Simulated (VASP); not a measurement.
# RbRe3 (Fm-3m) in VASP: notebook

Runs on RbRe3. Level: PBE+D3(BJ). Tasks: single point, relaxation of cell and atoms.

Everything below comes from runs of VASP 6.6.1. Logs are shortened: lines on timing, memory, paths and dates and some standing lists are left out, and cuts for length are marked.

### Step 1. The cell of the first run

It takes space group Fm-3m (No. 225, cubic). The conventional cell has a = 6.439 Å, b = 6.439 Å, c = 6.439 Å, α = 90.00°, β = 90.00°, γ = 90.00°. Within 3.7 Å of Rb (site symmetry m-3m) lie 14 Re at 2.79 to 3.22 Å. Within 3.7 Å of Re (site symmetry m-3m) lie 8 Re at 2.79 Å and 6 Rb at 3.22 Å. Re (site symmetry -43m) has 4 Rb at 2.79 Å and 10 Re at 2.79 to 3.22 Å within 3.7 Å.

### Step 2. Single point, PBE+D3(BJ)

INCAR

```
PREC     = Accurate       # precision mode
ENCUT    = 600            # plane-wave cutoff, eV
EDIFF    = 1E-6           # SCF threshold, eV
ISMEAR   = 0              # smearing method
SIGMA    = 0.1            # smearing width, eV
LREAL    = F              # projectors in reciprocal space
LASPH    = T              # aspherical terms in the spheres
NELM     = 120            # most SCF steps
ALGO     = Normal         # electronic algorithm
ISIF     = 2              # what is computed and relaxed
LWAVE    = F              # write WAVECAR
LCHARG   = T              # write CHGCAR
GGA      = PE             # functional
IVDW     = 12             # dispersion correction
LELF     = T              # ELF
LVHAR    = T            
NBANDS   = 23             # bands
GGA_COMPAT= F
```

KPOINTS

```
regular mesh
0
Gamma
  5 5 5
```

POSCAR

```
RbRe3
1.0
    0.0000000000      3.2196079804      3.2196079804
    3.2196079804      0.0000000000      3.2196079804
    3.2196079804      3.2196079804      0.0000000000
Rb Re
1 3
Direct
    0.0000000000      0.0000000000      0.0000000000
    0.5000000000      0.5000000000      0.5000000000
    0.2500000000      0.2500000000      0.2500000000
    0.7500000000      0.7500000000      0.7500000000
```

Potentials or basis: VASP PAW PBE potentials, release 64 (Rb_sv, Re).

Launch:

```sh
cat potpaw_PBE.64/Rb_sv/POTCAR potpaw_PBE.64/Re/POTCAR > POTCAR
mpirun -np 1 vasp_std > vasp.out
```

OUTCAR:

```text
PREC = Accurate
   ENCUT = 600
   EDIFF = 1E-6
   ISMEAR = 0
   LREAL = F
   LASPH = T
   NELM = 120
   ISIF = 2
   GGA = PE
   IVDW = 12
 IVDW          = 12

 ion  position               nearest neighbor table
   1  0.000  0.000  0.000-   3 2.79   4 2.79   4 2.79   4 2.79   4 2.79   3 2.79   3 2.79   3 2.79
                             2 3.22   2 3.22   2 3.22   2 3.22   2 3.22   2 3.22
   2  0.500  0.500  0.500-   3 2.79   4 2.79   3 2.79   3 2.79   3 2.79   4 2.79   4 2.79   4 2.79
                             1 3.22   1 3.22   1 3.22   1 3.22   1 3.22   1 3.22
   3  0.250  0.250  0.250-   1 2.79   2 2.79   1 2.79   1 2.79   1 2.79   2 2.79   2 2.79   2 2.79
                             4 3.22   4 3.22   4 3.22   4 3.22   4 3.22   4 3.22
   4  0.750  0.750  0.750-   1 2.79   2 2.79   2 2.79   2 2.79   2 2.79   1 2.79   1 2.79   1 2.79
                             3 3.22   3 3.22   3 3.22   3 3.22   3 3.22   3 3.22

  LATTYP: Found a face centered cubic cell.
 ALAT       =     6.4392159608

  Lattice vectors:

 A1 = (   0.0000000000,   3.2196079804,   3.2196079804)
 A2 = (   3.2196079804,   0.0000000000,   3.2196079804)
 A3 = (   3.2196079804,   3.2196079804,   0.0000000000)

Analysis of symmetry for initial positions (statically):
=====================================================================
 Subroutine PRICEL returns:
 Original cell was already a primitive cell.

 Routine SETGRP: Setting up the symmetry group for a
 face centered cubic supercell.

 Subroutine GETGRP returns: Found 48 space group operations
 (whereof 48 operations were pure point group operations)
 out of a pool of 48 trial point group operations.

The static configuration has the point symmetry O_h .

Analysis of symmetry for dynamics (positions and initial velocities):
=====================================================================
 Subroutine PRICEL returns:
 Original cell was already a primitive cell.

 Routine SETGRP: Setting up the symmetry group for a
 face centered cubic supercell.

 Subroutine GETGRP returns: Found 48 space group operations
 (whereof 48 operations were pure point group operations)
 out of a pool of 48 trial point group operations.

The dynamic configuration has the point symmetry O_h .

 Subroutine INISYM returns: Found 48 space group operations
 (whereof 48 operations are pure point group operations),
 and found     1 'primitive' translations

----------------------------------------------------------------------------------------

                                     Primitive cell

  volume of cell :      66.7481

  direct lattice vectors                    reciprocal lattice vectors
     0.000000000  3.219607980  3.219607980    -0.155298410  0.155298410  0.155298410
     3.219607980  0.000000000  3.219607980     0.155298410 -0.155298410  0.155298410
     3.219607980  3.219607980  0.000000000     0.155298410  0.155298410 -0.155298410

  length of vectors
     4.553213271  4.553213271  4.553213271     0.268984736  0.268984736  0.268984736

  position of ions in fractional coordinates (direct lattice)
     0.000000000  0.000000000  0.000000000
     0.500000000  0.500000000  0.500000000
     0.250000000  0.250000000  0.250000000
     0.750000000  0.750000000  0.750000000

  ion indices of the primitive-cell ions
   primitive index   ion index
                 1           1
                 2           2
                 3           3
                 4           4

----------------------------------------------------------------------------------------

 KPOINTS: regular mesh

Automatic generation of k-mesh.
 Grid dimensions read from file:
 generate k-points for:    5    5    5

 Generating k-lattice:

  Cartesian coordinates                     Fractional coordinates (reciprocal lattice)
    -0.031059682  0.031059682  0.031059682     0.200000000  0.000000000  0.000000000
     0.031059682 -0.031059682  0.031059682     0.000000000  0.200000000  0.000000000
     0.031059682  0.031059682 -0.031059682     0.000000000  0.000000000  0.200000000

  Length of vectors
     0.053796947  0.053796947  0.053796947

  Shift w.r.t. Gamma in fractional coordinates (k-lattice)
     0.000000000  0.000000000  0.000000000

 Subroutine IBZKPT returns following result:
 ===========================================

 Found     10 irreducible k-points:

 Following reciprocal coordinates:
            Coordinates               Weight
  0.000000  0.000000  0.000000      1.000000
  0.200000  0.000000  0.000000      8.000000
  0.400000  0.000000  0.000000      8.000000
  0.200000  0.200000  0.000000      6.000000
  0.400000  0.200000  0.000000     24.000000
 -0.400000  0.200000  0.000000     24.000000
 -0.200000  0.200000  0.000000     12.000000
  0.400000  0.400000  0.000000      6.000000
 -0.400000  0.400000  0.000000     12.000000
 -0.400000  0.400000  0.200000     24.000000
   k-points           NKPTS =     10   k-points in BZ     NKDIM =     10   number of bands    NBANDS=     23
   number of dos      NEDOS =    301   number of ions     NIONS =      4
   total plane-waves  NPLWV =  46656
   dimension x,y,z NGX =    36 NGY =   36 NGZ =   36
   dimension x,y,z NGXF=    72 NGYF=   72 NGZF=   72
   ions per type =               1   3
   NGX,Y,Z   is equivalent  to a cutoff of  13.14, 13.14, 13.14 a.u.
   NGXF,Y,Z  is equivalent  to a cutoff of  26.29, 26.29, 26.29 a.u.
 SYSTEM =  unknown system
   PREC   = accura    normal or accurate (medium, high low for compatibility)
   ISTART =      0    job   : 0-new  1-cont  2-samecut
   ICHARG =      2    charge: 1-file 2-atom 10-const
   ISPIN  =      1    spin polarized calculation?
   LNONCOLLINEAR =      F non collinear calculations
   LSORBIT =      F    spin-orbit coupling
   LASPH  =      T    aspherical Exc in radial PAW
   ENCUT  =  600.0 eV  44.10 Ry    6.64 a.u.   9.09  9.09  9.09*2*pi/ulx,y,z
   NELM   =    120;   NELMIN=  2; NELMDL= -5     # of ELM steps
   EDIFF  = 0.1E-05   stopping-criterion for ELM
   LREAL  =      F    real-space projection
   EDIFFG = 0.1E-04   stopping-criterion for IOM
   NSW    =      0    number of steps for IOM
   IBRION =     -1    ionic relax: 0-MD 1-quasi-New 2-CG
   NFREE  =      0    steps in history (QN), initial steepest desc. (CG)
   ISIF   =      2    stress and relaxation
   ISYM   =      2    0-nonsym 1-usesym 2-fastsym
   POTIM  = 0.5000    time-step for ionic-motion
   TEBEG  =    0.0;   TEEND  =   0.0 temperature during run
   PSTRESS=    0.0 pullay stress
   NELECT =      30.0000    total number of electrons
   NUPDOWN=      -1.0000    fix difference up-down
   EMIN   =  10.00;   EMAX   =-10.00  energy-range for DOS
   EFERMI =   0.00;   METHOD = LEGACY
   ISMEAR =     0;   SIGMA  =   0.10  broadening in eV -4-tet -1-fermi 0-gaus
   EFERMI_NEDOS =   21; number of points for ismear=-14 and -15
   IALGO  =     38    algorithm
   IMIX   =      4    mixing-type and parameters
     AMIX     =   0.40;   BMIX     =  1.00
     AMIX_MAG =   1.60;   BMIX_MAG =  1.00
  volume/ion in A,a.u.               =      16.69       112.61
  Fermi-wavevector in a.u.,A,eV,Ry     =   1.254014  2.369742 21.395844  1.572550
  Thomas-Fermi vector in A             =   2.387839
   LORBIT       =      0    0 simple, 1 ext, 2 COOP (PROOUT), +10 PAW based schemes
   GGA     = PE    functional components
   LHFCALC =     F    Hartree Fock is set to
   AEXX    =    0.0000 exact exchange contribution
   IVDW    =    12    specifies the selected vdW correction
   LEPSILON=     F    determine dielectric tensor
   LRPA    =     F    only Hartree local field effects (RPA)
 non-spin polarized calculation
 Gauss-broadening in eV      SIGMA  =   0.10
  energy-cutoff  :      600.00
  volume of cell :       66.75
 maximum number of plane-waves:      2233
   NGX = 19   NGY = 19   NGZ = 19

 number of electron      30.0000000 magnetization

 Free energy of the ion-electron system (eV)
  ---------------------------------------------------
  ext. energy  EPLUGINS =         0.00000000
  ---------------------------------------------------
  free energy    TOTEN  =       -30.40370503 eV

  energy without entropy =      -30.37089251  energy(sigma->0) =      -30.38729877

 E-fermi :   6.3233     XC(G=0): -12.7208

 val. band max:        6.3005356046   @ k =  -0.4000   0.4000   0.2000
 cond. band min:       6.3673770760   @ k =   0.2000   0.0000   0.0000
 fundamental gap:      0.0668414714
 Fermi energy:         6.3232776804

 k-point     1 :       0.0000    0.0000    0.0000
  band No.  band energies     occupation
      1     -20.4084      2.00000
      2      -5.2647      2.00000
      3      -5.2647      2.00000
      4      -5.2647      2.00000
      5      -0.7995      2.00000
      6       1.6021      2.00000
[... 15 lines left out ...]
     22      13.0271      0.00000
     23      13.0271      0.00000

 k-point     2 :       0.2000    0.0000    0.0000
  band No.  band energies     occupation
      1     -20.3880      2.00000
      2      -5.4918      2.00000
      3      -5.2696      2.00000
      4      -5.2696      2.00000
      5       0.1749      2.00000
      6       2.0880      2.00000
[... 15 lines left out ...]
     22      12.3782      0.00000
     23      12.3797      0.00000

 k-point     3 :       0.4000    0.0000    0.0000
  band No.  band energies     occupation
      1     -20.3558      2.00000
      2      -5.7199      2.00000
      3      -5.2727      2.00000
      4      -5.2727      2.00000
      5       1.8614      2.00000
      6       3.0709      2.00000
[... 15 lines left out ...]
     22      11.6483      0.00000
     23      11.6483      0.00000
[... 131 lines left out ...]
 k-point     9 :      -0.4000    0.4000    0.0000
  band No.  band energies     occupation
      1     -20.3392      2.00000
      2      -5.6584      2.00000
      3      -5.2692      2.00000
      4      -5.1633      2.00000
      5       1.3557      2.00000
      6       1.5093      2.00000
[... 15 lines left out ...]
     22       9.7239      0.00000
     23      11.0021      0.00000

 k-point    10 :      -0.4000    0.4000    0.2000
  band No.  band energies     occupation
      1     -20.3417      2.00000
      2      -5.5927      2.00000
      3      -5.3475      2.00000
      4      -5.2104      2.00000
      5       1.5923      2.00000
      6       2.0142      2.00000
[... 15 lines left out ...]
     22      10.1076      0.00000
     23      10.8408      0.00000

------------------------ aborting loop because EDIFF is reached ----------------------------------------

 Edisp (eV)   -2.25602

 E8    (eV) :    -1.1721

  FORCE on cell =-STRESS in cart. coord.  units (eV):
  Direction    XX          YY          ZZ          XY          YZ          ZX
  --------------------------------------------------------------------------------------
  -------------------------------------------------------------------------------------
  Total       0.22301     0.22301     0.22301    -0.00000    -0.00000    -0.00000
  in kB       5.35309     5.35309     5.35309    -0.00000    -0.00000    -0.00000
  external pressure =        5.35 kB  Pullay stress =        0.00 kB

 VOLUME and BASIS-vectors are now :
 -----------------------------------------------------------------------------
  energy-cutoff  :      600.00
  volume of cell :       66.75
      direct lattice vectors                 reciprocal lattice vectors
     0.000000000  3.219607980  3.219607980    -0.155298410  0.155298410  0.155298410
     3.219607980  0.000000000  3.219607980     0.155298410 -0.155298410  0.155298410
     3.219607980  3.219607980  0.000000000     0.155298410  0.155298410 -0.155298410

 POSITION                                       TOTAL-FORCE (eV/Angst)
 -----------------------------------------------------------------------------------
      0.00000      0.00000      0.00000         0.000000     -0.000000     -0.000000
      3.21961      3.21961      3.21961         0.000000     -0.000000     -0.000000
      1.60980      1.60980      1.60980         0.000000      0.000000      0.000000
      4.82941      4.82941      4.82941        -0.000000     -0.000000     -0.000000
 -----------------------------------------------------------------------------------
    total drift:                               -0.000000      0.000000      0.000000

  FREE ENERGIE OF THE ION-ELECTRON SYSTEM (eV)
  ---------------------------------------------------
  free  energy   TOTEN  =       -32.6597283368 eV

  energy  without entropy=      -32.6269158178  energy(sigma->0) =      -32.64332208
```

Run time: 42 s. Hardware: 1 thread of Intel Xeon 8259CL, shared host; peak memory 0.21 GiB.

What came out:

```
Free energy                : -32.6597 eV
Pressure                   : 0.5 GPa
Band gap on the k mesh     : zero (bands 15 and 16 overlap by 1.20 eV)
Dispersion energy per atom : -0.564 eV
```

Levels at points of the mesh, in eV from the Fermi level:
| k point | band 10 | band 11 | band 12 | band 13 | band 14 | band 15 | band 16 | band 17 | band 18 | band 19 |
| --- | --- | --- | --- | --- | --- | --- | --- | --- | --- | --- |
| (0.00, 0.00, 0.00) | -2.44 | -1.13 | -1.13 | -1.13 | 0.31 | 0.31 | 0.31 | 1.52 | 1.52 | 1.99 |

Caveat: spin-orbit coupling is left out, which moves the levels of the heavy elements.

### Step 3. Relaxation of cell and atoms, PBE+D3(BJ)

This run uses another cell than the first one, of 33.46 Å³/atom.

INCAR

```
ALGO     = Normal         # electronic algorithm
EDIFF    = 1E-7           # SCF threshold, eV
EDIFFG   = -0.01          # ionic threshold
ENCUT    = 600            # plane-wave cutoff, eV
GGA      = PE             # functional
GGA_COMPAT= F            
IBRION   = 2              # ionic algorithm
ISIF     = 3              # what is computed and relaxed
ISMEAR   = 0              # smearing method
IVDW     = 12             # dispersion correction
LASPH    = T              # aspherical terms in the spheres
LCHARG   = F              # write CHGCAR
LREAL    = F              # projectors in reciprocal space
LWAVE    = F              # write WAVECAR
NELM     = 120            # most SCF steps
NELMIN   = 4            
NSW      = 80             # ionic steps
PREC     = Accurate       # precision mode
SIGMA    = 0.1            # smearing width, eV
```

KPOINTS

```
k-points
0
Gamma
  5 5 5
```

POSCAR

```
RbRe3
1.0
    0.0000000000      4.0600000000      4.0600000000
    4.0600000000      0.0000000000      4.0600000000
    4.0600000000      4.0600000000      0.0000000000
Rb Re
1 3
Direct
    0.0000000000      0.0000000000      0.0000000000
    0.5000000000      0.5000000000      0.5000000000
    0.2500000000      0.2500000000      0.2500000000
    0.7500000000      0.7500000000      0.7500000000
```

Potentials or basis: VASP PAW PBE potentials, release 64 (Rb_sv, Re).

Launch:

```sh
cat potpaw_PBE.64/Rb_sv/POTCAR potpaw_PBE.64/Re/POTCAR > POTCAR
mpirun -np 1 vasp_std > vasp.out
```

Wall time 11 min (1 thread of Intel Xeon 8259CL, shared host); peak memory 0.38 GiB.

It converged, with:

```
Free energy                           : -32.6615 eV
Relaxed volume                        : 16.73 Å³/atom
Relaxed cell                          : a = 4.557 Å, b = 4.557 Å, c = 4.557 Å, α = 60.00°, β = 60.00°, γ = 60.00°
Space group after relaxing (to 0.1 Å) : Fm-3m (No. 225)
Energy gained by relaxing             : 2461.4 meV/atom
Ionic steps                           : 7
Pressure after relaxing               : 0.0 GPa
Band gap on the k mesh                : zero (bands 15 and 16 overlap by 1.20 eV)
Dispersion energy per atom            : -0.562 eV
```

Step by step:
```csv
step,energy change (eV),largest force (eV/Å),pressure (GPa),volume (Å³)
1,0.0000,0.0000,-24.70,133.85
2,-8.5154,0.0000,48.71,56.71
3,-9.8055,0.0000,-5.84,69.06
4,-9.8435,0.0000,-1.36,67.40
5,-9.8424,0.0000,1.74,66.37
6,-9.8340,0.0000,-3.21,68.06
7,-9.8455,0.0000,-0.01,66.94
```

Final structure:
```cif
data_structure
_symmetry_space_group_name_H-M 'P 1'
_symmetry_Int_Tables_number 1
_cell_length_a 4.5575
_cell_length_b 4.5575
_cell_length_c 4.5575
_cell_angle_alpha 60.000
_cell_angle_beta 60.000
_cell_angle_gamma 60.000
_cell_volume 66.94
loop_
_atom_site_label
_atom_site_type_symbol
_atom_site_fract_x
_atom_site_fract_y
_atom_site_fract_z
_atom_site_occupancy
Rb1 Rb 0.00000 0.00000 0.00000 1
Re1 Re 0.50000 0.50000 0.50000 1
Re2 Re 0.25000 0.25000 0.25000 1
Re3 Re 0.75000 0.75000 0.75000 1
```

Levels at points of the mesh, in eV from the Fermi level:
| k point | band 11 | band 12 | band 13 | band 14 | band 15 | band 16 | band 17 | band 18 |
| --- | --- | --- | --- | --- | --- | --- | --- | --- |
| (0.00, 0.00, 0.00) | -1.13 | -1.13 | -1.13 | 0.31 | 0.31 | 0.31 | 1.52 | 1.52 |

Caveat: the volume moved by over 15 % at a fixed basis, so the end points are rough; spin-orbit coupling is left out, which moves the levels of the heavy elements.

### Step 4. Single point, PBE+D3(BJ)

INCAR

```
SYSTEM = RbRe3
PREC = Accurate
ENCUT = 600
EDIFF = 1E-6
ISMEAR = 0
SIGMA = 0.1
LREAL = .False.
LASPH = .True.
NELM = 120
ALGO = Normal
ISIF = 2
LWAVE = .False.
LCHARG = .False.
GGA = PE
IVDW = 12
NBANDS = 23
GGA_COMPAT = .False.
```

KPOINTS

```
regular mesh
0
Gamma
  6 6 6
  0 0 0
```

POSCAR

```
RbRe3
1.0
    0.0000000000      3.2188725875      3.2188725875
    3.2188725875      0.0000000000      3.2188725875
    3.2188725875      3.2188725875      0.0000000000
Rb Re
1 3
Direct
    0.0000000000      0.0000000000      0.0000000000
    0.5000000000      0.5000000000      0.5000000000
    0.2500000000      0.2500000000      0.2500000000
    0.7500000000      0.7500000000      0.7500000000
```

Launch:

```sh
cat potpaw_PBE.64/Rb_sv/POTCAR potpaw_PBE.64/Re/POTCAR > POTCAR
mpirun -np 1 vasp_std > vasp.out
```

It took 35 s on 1 thread of Intel Xeon 8481C, shared host; peak memory 0.23 GiB.

Results (log left out):

| Property | Result |
| --- | --- |
| Free energy | -32.6606 eV |
| Pressure | 0.6 GPa |
| Band gap on the k mesh | zero (bands 15 and 16 overlap by 2.02 eV) |
| Dispersion energy per atom | -0.564 eV |

Levels at points of the mesh, in eV from the Fermi level:
```csv
k point,band 12,band 13,band 14,band 15,band 16,band 17,band 18,band 19
"(0.00, 0.00, 0.00)",-1.16,-1.16,0.28,0.28,0.28,1.49,1.49,1.96
"(0.50, 0.00, 0.00)",-1.63,-1.63,-1.48,-1.48,-1.06,1.29,1.29,2.56
"(0.50, 0.50, 0.00)",-1.38,-0.83,-0.83,0.53,0.99,1.49,1.49,1.84
```

Caveat: spin-orbit coupling is left out, which moves the levels of the heavy elements.

### Step 5. Summary

```tsv
task	cell	k mesh	gap on the mesh (eV)	pressure (GPa)
single point	a = 4.553 Å, angles 60.0°, 4 atoms	5 × 5 × 5	none	0.5
relaxation of cell and atoms	relaxed from a = 5.742 Å, angles 60.0°, 4 atoms	5 × 5 × 5	none	0.0
single point	a = 4.552 Å, angles 60.0°, 4 atoms	6 × 6 × 6	none	0.6
```

Alike in all rows: level PBE+D3(BJ); potentials or basis VASP PAW PBE potentials, release 64 (Rb_sv, Re); no spin polarisation; cutoff (eV) 600; smearing gaussian 0.1 eV.

Caveats: spin-orbit coupling is left out, which moves the levels of the heavy elements; the volume moved by over 15 % at a fixed basis, so the end points are rough (at least some runs).

Total energies depend on the potentials used, so only differences within one code and one set of settings carry meaning.

The gap in the log of VASP goes by the Fermi energy; the results here count the filled bands.